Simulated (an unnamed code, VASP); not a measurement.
**One calculation of CaLa2Cd3, two programs**

```
Ca La Cd
1.0
     6.47967    0.00000    0.00000
    -3.23983    5.61156    0.00000
     0.00000    0.00000    5.55083
Ca La Cd
1 2 3
Direct
  0.00000 0.00000 0.50000
  0.33333 0.66667 0.00000
  0.66667 0.33333 0.00000
  0.50000 0.00000 0.50000
  0.00000 0.50000 0.50000
  0.50000 0.50000 0.50000
```

Alike in both runs: functional PBE; k mesh 3 × 3 × 4; occupations gaussian, width 0.1 eV; no spin polarisation.

The unnamed code relaxed the structure, and its values are those at the end. VASP's run is a single point on that final structure, the one shown.

```csv
,VASP,unnamed code
version,VASP 6.6.1,unnamed code
potentials or method,"VASP PAW PBE potentials, release 64 (Ca_sv, La, Cd)","scalar-relativistic, plane waves, PAW"
plane-wave cutoff (eV),550,420
valence electrons in the cell,68,92
```

```csv
,VASP,unnamed code,unnamed code less VASP
gap on the k mesh at the Fermi level (eV),none,none,-
pressure (GPa),0.1,0.0,-0.05
```

A gap of «none» marks a metal or a gap that the smearing closes. VASP's potentials hold 68 valence electrons a cell and the unnamed code's 92, so a difference there can come from the potentials and not from the codes.

The k mesh is coarse, so the values compare programs but aren't converged. Spin-orbit coupling is off throughout.

How long it took:

|  | unnamed code | VASP |
| --- | --- | --- |
| wall time | 15 s | not given |
| run on | 1 thread | 4 cores (one MPI rank each) |
| processor | Intel Xeon 6975P-C (Granite Rapids) | Intel Xeon Platinum 8488C (Sapphire Rapids) |
| launch command | `dft run input.yaml --threads 1 --pin off --max-ram 2560MiB --backend cpu --events-out ev --progress --plain --runs-dir out` | `mpirun -np 4 vasp_std > vasp.out` |

Each run was timed once on a host shared with other jobs, which can slow it. The unnamed code's time covers its whole relaxation, of 5 steps. The unnamed code was a development build.
